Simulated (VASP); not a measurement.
# CoO (Fm-3m) in VASP: a series of runs

Runs on CoO. Level: PBE+U. Tasks: single point.

All numbers are computed with VASP 6.6.1; they aren't measurements. Logs are shortened: lines on timing, memory, paths and dates and some standing lists are left out, and cuts for length are marked.

### Step 1. The cell of the first run

Symmetry: Fm-3m, No. 225, cubic system. Conventional cell: a = 4.184 Å, b = 4.184 Å, c = 4.184 Å, α = 90.00°, β = 90.00°, γ = 90.00°. Co (site symmetry m-3m) has 6 O at 2.09 Å within 2.8 Å. O (site symmetry m-3m) has 6 Co at 2.09 Å within 2.8 Å.

### Step 2. Single point, PBE+U, collinear spin, ferromagnetic start (9.15 Å³/atom)

Contents of INCAR:

```
SYSTEM = CoO
ALGO = Normal ; EDIFF = 1E-6
ENCUT = 700 ; GGA = PE
GGA_COMPAT = .FALSE. ; ISIF = 2
ISMEAR = 0 ; ISPIN = 2
LASPH = .TRUE. ; LCHARG = .TRUE.
LDAU = .TRUE. ; LDAUJ = 0 0
LDAUL = 2 -1 ; LDAUPRINT = 1
LDAUTYPE = 2 ; LDAUU = 3.32 0
LELF = .TRUE. ; LMAXMIX = 4
LORBIT = 11 ; LREAL = .FALSE.
LVHAR = .TRUE. ; LWAVE = .FALSE.
MAGMOM = 2.79 0.28 ; NBANDS = 22
NELM = 200 ; PREC = Accurate
SIGMA = 0.1
```

Contents of KPOINTS:

```
k-points
0
G
  16 16 16
  0 0 0
```

Contents of POSCAR:

```
CoO
1.0
    0.0000000000      2.0919043317      2.0919043317
    2.0919043317      0.0000000000      2.0919043317
    2.0919043317      2.0919043317      0.0000000000
Co O
1 1
Direct
    0.0000000000      0.0000000000      0.0000000000
    0.5000000000      0.5000000000      0.5000000000
```

Potentials or basis: VASP PAW PBE potentials, release 64 (Co_sv, O).

Command:

```
> cat potpaw_PBE.64/Co_sv/POTCAR potpaw_PBE.64/O/POTCAR > POTCAR
> mpirun -np 1 vasp_std > vasp.out
```

OUTCAR:

```text
SYSTEM = CoO
   EDIFF = 1E-6
   ENCUT = 700
   GGA = PE
   ISIF = 2
   ISMEAR = 0
   ISPIN = 2
   LASPH = .TRUE.
   LORBIT = 11
   LREAL = .FALSE.
   NELM = 200
   PREC = Accurate

 ion  position               nearest neighbor table
   1  0.000  0.000  0.000-   2 2.09   2 2.09   2 2.09   2 2.09   2 2.09   2 2.09
   2  0.500  0.500  0.500-   1 2.09   1 2.09   1 2.09   1 2.09   1 2.09   1 2.09

  LATTYP: Found a face centered cubic cell.
 ALAT       =     4.1838086634

  Lattice vectors:

 A1 = (   0.0000000000,   2.0919043317,   2.0919043317)
 A2 = (   2.0919043317,   0.0000000000,   2.0919043317)
 A3 = (   2.0919043317,   2.0919043317,   0.0000000000)

Analysis of symmetry for initial positions (statically):
=====================================================================
 Subroutine PRICEL returns:
 Original cell was already a primitive cell.

 Routine SETGRP: Setting up the symmetry group for a
 face centered cubic supercell.

 Subroutine GETGRP returns: Found 48 space group operations
 (whereof 48 operations were pure point group operations)
 out of a pool of 48 trial point group operations.

The static configuration has the point symmetry O_h .

Analysis of symmetry for dynamics (positions and initial velocities):
=====================================================================
 Subroutine PRICEL returns:
 Original cell was already a primitive cell.

 Routine SETGRP: Setting up the symmetry group for a
 face centered cubic supercell.

 Subroutine GETGRP returns: Found 48 space group operations
 (whereof 48 operations were pure point group operations)
 out of a pool of 48 trial point group operations.

The dynamic configuration has the point symmetry O_h .

Analysis of structural, dynamic, and magnetic symmetry:
=====================================================================
 Subroutine PRICEL returns:
 Original cell was already a primitive cell.

 Routine SETGRP: Setting up the symmetry group for a
 face centered cubic supercell.
[... 167 lines left out ...]

 occupancies and eigenvectors

  o =  0.1054  v =  0.0000  0.0000  0.0000  0.0000  0.0000  0.0000 -0.0000 -0.0059 -0.0000 -1.0000      0.0000  0.0000  0.0000  0.0000  0.0000  0.0000  0.0000  0.0000  0.0000  0.0000
  o =  0.1054  v =  0.0000  0.0000  0.0000  0.0000  0.0000  0.0000  0.0000  1.0000  0.0000 -0.0059      0.0000  0.0000  0.0000  0.0000  0.0000  0.0000  0.0000  0.0000  0.0000  0.0000
  o =  0.6048  v =  0.0000  0.0000  0.0000  0.0000  0.0000  1.0000  0.0000  0.0000  0.0000  0.0000      0.0000  0.0000  0.0000  0.0000  0.0000  0.0000  0.0000  0.0000  0.0000  0.0000
  o =  0.6048  v =  0.0000  0.0000  0.0000  0.0000  0.0000  0.0000 -0.6585  0.0000 -0.7525 -0.0000      0.0000  0.0000  0.0000  0.0000  0.0000  0.0000  0.0000  0.0000  0.0000  0.0000
  o =  0.6048  v =  0.0000  0.0000  0.0000  0.0000  0.0000  0.0000  0.7525  0.0000 -0.6585 -0.0000      0.0000  0.0000  0.0000  0.0000  0.0000  0.0000  0.0000  0.0000  0.0000  0.0000
  o =  0.9243  v =  1.0000  0.0000  0.0000  0.0000  0.0000  0.0000  0.0000  0.0000  0.0000  0.0000      0.0000  0.0000  0.0000  0.0000  0.0000  0.0000  0.0000  0.0000  0.0000  0.0000
  o =  0.9243  v =  0.0000  0.8917  0.0000 -0.4527 -0.0000  0.0000  0.0000  0.0000  0.0000  0.0000      0.0000  0.0000  0.0000  0.0000  0.0000  0.0000  0.0000  0.0000  0.0000  0.0000
  o =  0.9243  v =  0.0000 -0.4527  0.0000 -0.8917  0.0000  0.0000  0.0000  0.0000  0.0000  0.0000      0.0000  0.0000  0.0000  0.0000  0.0000  0.0000  0.0000  0.0000  0.0000  0.0000
  o =  0.9582  v =  0.0000  0.0000 -0.9994 -0.0000  0.0340  0.0000  0.0000  0.0000  0.0000  0.0000      0.0000  0.0000  0.0000  0.0000  0.0000  0.0000  0.0000  0.0000  0.0000  0.0000
  o =  0.9582  v =  0.0000 -0.0000 -0.0340 -0.0000 -0.9994  0.0000  0.0000  0.0000  0.0000  0.0000      0.0000  0.0000  0.0000  0.0000  0.0000  0.0000  0.0000  0.0000  0.0000  0.0000

 number of electron      22.9999982 magnetization       2.9998097

 Free energy of the ion-electron system (eV)
  ---------------------------------------------------
  ext. energy  EPLUGINS =         0.00000000
  ---------------------------------------------------
  free energy    TOTEN  =       -11.01872950 eV

  energy without entropy =      -10.99874278  energy(sigma->0) =      -11.00873614

 E-fermi :   9.4396     XC(G=0): -12.9949

 val. band max:        9.4388164353   @ k =  -0.2500   0.2500   0.0000
 cond. band min:       9.4397746333   @ k =   0.5000   0.2500   0.0000
 fundamental gap:      0.0009581980
 Fermi energy:         9.4395970378

 spin component 1

 k-point     1 :       0.0000    0.0000    0.0000
  band No.  band energies     occupation
      1     -87.3595      1.00000
      2     -50.6058      1.00000
      3     -50.6058      1.00000
      4     -50.6058      1.00000
      5     -10.7978      1.00000
      6       4.8106      1.00000
[... 1193 lines left out ...]
     21      34.4020      0.00000
     22      37.4677      0.00000

 [... further k-points ...]
[... 5 lines left out ...]
  --------------------------------------------------------------------------------------
  -------------------------------------------------------------------------------------
  Total        1.2388077      1.2388077      1.2388077      0.0000000     -0.0000000      0.0000000
  in kB      108.4074266    108.4074266    108.4074266      0.0000000     -0.0000000      0.0000000
  external PRESSURE =     108.4074266 kB  Pullay stress =       0.0000000 kB

 VOLUME and BASIS-vectors are now :
 -----------------------------------------------------------------------------
  energy-cutoff  :      700.00
  volume of cell :       18.31
      direct lattice vectors                 reciprocal lattice vectors
     0.000000000  2.091904332  2.091904332    -0.239016667  0.239016667  0.239016667
     2.091904332  0.000000000  2.091904332     0.239016667 -0.239016667  0.239016667
     2.091904332  2.091904332  0.000000000     0.239016667  0.239016667 -0.239016667

 POSITION                                       TOTAL-FORCE (eV/Angst)
 -----------------------------------------------------------------------------------
      0.00000      0.00000      0.00000         0.000000      0.000000     -0.000000
      2.09190      2.09190      2.09190        -0.000000     -0.000000      0.000000
 -----------------------------------------------------------------------------------
    total drift:                                0.000000      0.000000      0.000000

  FREE ENERGIE OF THE ION-ELECTRON SYSTEM (eV)
  ---------------------------------------------------
  free  energy   TOTEN  =       -11.0187294950 eV

  energy  without entropy=      -10.9987427835  energy(sigma->0) =      -11.00873614

 total charge

# of ion       s       p       d       tot
------------------------------------------
    1        2.151   6.074   6.688  14.913
    2        1.548   3.489   0.000   5.036
--------------------------------------------------
tot          3.699   9.563   6.688  19.950

 magnetization (x)

# of ion       s       p       d       tot
------------------------------------------
    1        0.014   0.012   2.660   2.685
    2        0.027   0.234   0.000   0.262
--------------------------------------------------
tot          0.041   0.246   2.660   2.947
```

It took 3.6 min on 1 thread of Intel Xeon Platinum 8259CL at 2.50GHz (Skylake/Cascade Lake), shared host; peak memory 0.26 GiB.

What came out:

| Quantity | Value |
| --- | --- |
| Free energy | -11.0187 eV |
| Pressure | 10.8 GPa |
| Band gap on the k mesh | zero (filled and empty bands overlap) |
| Net moment | 3.00 μB per cell |
| Site moments | Co +2.69; O +0.26 μB |
| Valence electrons inside the program's atomic spheres | Co 14.91; O 5.04 |

Levels at points of the mesh, in eV from the Fermi level:
Spin up:
```csv
k point,band 10,band 11,band 12,band 13,band 14,band 15,band 16,band 17
"(0.00, 0.00, 0.00)",-4.25,-2.86,-2.86,-2.86,1.63,17.29,18.36,18.36
"(0.50, 0.00, 0.00)",-3.55,-2.68,-0.17,-0.17,5.49,10.21,14.04,14.04
"(0.50, 0.50, 0.00)",-4.17,-3.60,-3.24,-3.24,6.47,10.57,11.73,16.69
```
Spin down:
```csv
k point,band 6,band 7,band 8,band 9,band 10,band 11,band 12,band 13,band 14,band 15
"(0.00, 0.00, 0.00)",-2.36,-2.36,-2.36,-1.24,-1.24,-1.24,1.57,1.57,2.13,17.10
"(0.50, 0.00, 0.00)",-7.77,-4.36,-4.36,-0.11,-0.11,0.21,4.24,4.24,5.72,10.98
"(0.50, 0.50, 0.00)",-6.48,-3.71,-3.71,-2.45,0.09,0.09,2.14,2.67,7.37,10.97
```

Eigenvalues of the final occupation matrices:
```tsv
site	spin	trace	eigenvalues
site 1 d	1	4.69	0.92 0.92 0.92 0.96 0.96
site 1 d	2	2.03	0.11 0.11 0.60 0.60 0.60
```

Caveat: the cell stands under pressure; a cell with one magnetic atom can't hold antiferromagnetic order, which such compounds often take. The state reached can hang on the start; a lower one may exist.

[end of part 1 of 2]
